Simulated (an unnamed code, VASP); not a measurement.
CaCdO2: VASP beside the unnamed code

File INCAR:

```
ALGO = Normal
EDIFF = 1E-6
ENCUT = 520
GGA = PS
GGA_COMPAT = False
ISIF = 2
ISMEAR = 0
LASPH = True
LCHARG = True
LELF = True
LREAL = False
LVHAR = True
LWAVE = False
NBANDS = 52
NELM = 120
PREC = Accurate
SIGMA = 0.05
```

KPOINTS

```
k-points
0
Gamma
  8 8 4
```

POSCAR

```
CaCdO2
1.0
   -3.3437585113      0.0000000000      0.0000000000
    0.0000000000     -3.3437585113      0.0000000000
    0.0000000000      0.0000000000      9.4388933235
Ca O Cd
2 4 2
Direct
    0.0000000000      0.0000000000      0.0000000000
    0.5000000000      0.5000000000      0.7463581567
    0.5000000000      0.5000000000      0.0000000000
    0.0000000000      0.0000000000      0.7463581567
    0.5000000000      0.5000000000      0.4927163134
    0.0000000000      0.0000000000      0.2463581567
    0.0000000000      0.0000000000      0.4927163134
    0.5000000000      0.5000000000      0.2463581567
```

Input for the unnamed code:

```yaml
crystal:
  lattice:
    - [3.3437585113, 0.0, 0.0]
    - [0.0, 3.3437585113, 0.0]
    - [0.0, 0.0, -9.4388933235]
  atoms:
    - { symbol: Ca, position: [0.0, 0.0, 0.0] }
    - { symbol: Ca, position: [0.5, 0.5, 0.2536418433] }
    - { symbol: O, position: [0.5, 0.5, 0.0] }
    - { symbol: O, position: [0.0, 0.0, 0.2536418433] }
    - { symbol: Cd, position: [0.0, 0.0, 0.5072836866] }
    - { symbol: Cd, position: [0.5, 0.5, 0.7536418433] }
    - { symbol: O, position: [0.5, 0.5, 0.5072836866] }
    - { symbol: O, position: [0.0, 0.0, 0.7536418433] }
basis:
  ecutwfc: 420
kpoints:
  mp_grid: { grid: [8, 8, 4] }
hamiltonian:
  xc: pbesol
scf:
  occupations: { method: gaussian, width: 0.05 }
output:
  forces: true
  stress: true
  eigenvalues: true
  write_density: true
  write_potential: true
  elf: true
  volumetric_format: npy
```

Alike in both runs: task single point; functional PBEsol; k mesh 8 × 8 × 4; occupations gaussian, width 0.05 eV; no spin polarisation.

|  | VASP | unnamed code |
| --- | --- | --- |
| version | VASP 6.6.1 | unnamed code |
| potentials or method | VASP PAW PBE potentials, release 64 (Ca_sv, O, Cd_sv_GW), cutoff 520 eV | scalar-relativistic, plane waves, PAW |
| valence electrons in the cell | 84 | 84 |

```csv
,VASP,unnamed code,unnamed code less VASP
gap on the k mesh at the Fermi level (eV),1.04,1.04,+0.004
least direct gap on the mesh (eV),1.78,1.79,+0.014
rms of the force components (eV/Å),0.179,0.182,+0.0032
```

VASP's potentials were made for PBE, not for PBEsol.

How long it took:

|  | VASP | unnamed code |
| --- | --- | --- |
| wall time | not given | 9.5 s |
| run on | 1 core | 4 threads |
| processor | AMD EPYC 7R43 (Zen 3) | Intel Xeon at 2.7 GHz |
| launch command | `mpirun -np 1 vasp_std > vasp.out` | `dft run input.yaml --threads 4 --pin off --max-ram 8192MiB --backend cpu --events-out ev --progress --plain --runs-dir out` |

Each time is that of a single run on a host shared with other jobs, which can slow it. A time includes anything else that the run computed. The unnamed code was a development build.
